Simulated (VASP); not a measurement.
Write the native input for VASP 6.6.1 that does the following.

- Task: relaxation of the atoms
- Functional: PBE
- Dispersion: D3(BJ)
- Potentials or basis: VASP PAW PBE potentials, release 64 (W_sv, C)
- Cutoff: 520 eV
- k mesh: 18 × 18 × 1
- Occupations: gaussian, width 0.1 eV
- Spin: no spin polarisation
- Dipole correction: yes
- Further INCAR settings: ALGO = Normal; EDIFF = 1e-07; NELMDL = -8; IBRION = 2; EDIFFG = -0.01; NSW = 60

The structure of W2C lies in POSCAR:

```
W2C
1.0
    3.0571855806      0.0000000000      0.0000000000
   -1.5285927903      2.6476003769      0.0000000000
    0.0000000000      0.0000000000     30.0000000000
W C
2 1
Direct
    0.3333333333      0.6666666667      0.5443439745
    0.6666666667      0.3333333333      0.4556560255
    0.0000000000      0.0000000000      0.5000000000
```

This cell differs from its parent crystal: biaxial strain +0.070.

The input as run:

INCAR

```
SYSTEM = W2C
PREC = Accurate ; ENCUT = 520
EDIFF = 1E-7 ; ISMEAR = 0
SIGMA = 0.1 ; LREAL = .FALSE.
LASPH = .TRUE. ; NELM = 120
ALGO = Normal ; ISIF = 2
LWAVE = .FALSE. ; LCHARG = .FALSE.
LDIPOL = .TRUE. ; IDIPOL = 3
DIPOL = 0.5 0.5 0.500 ; GGA = PE
IVDW = 12 ; IBRION = 2
NSW = 60 ; EDIFFG = -0.01
GGA_COMPAT = .FALSE. ; NELMIN = 4
NELMDL = -8
```

KPOINTS

```
regular mesh
0
G
  18 18 1
  0 0 0
```

Potentials or basis: VASP PAW PBE potentials, release 64 (W_sv, C).

The run is started by

```console
$ cat potpaw_PBE.64/W_sv/POTCAR potpaw_PBE.64/C/POTCAR > POTCAR
$ mpirun -np 1 vasp_std > vasp.out
```

It gave:

```json
{"Energy gained by relaxing": "170.0 meV/atom", "Ionic steps": "6", "Band gap on the k mesh": "zero (bands 16 and 17 overlap by 2.40 eV)", "Dispersion energy per atom": "-0.277 eV"}
```

Caveat: the cell differs from its parent crystal (biaxial strain +0.070); spin-orbit coupling is left out, which moves the levels of the heavy elements.

Run time: 27 min on 1 thread of Intel Xeon 8259CL (shared host), peak memory 0.49 GiB.
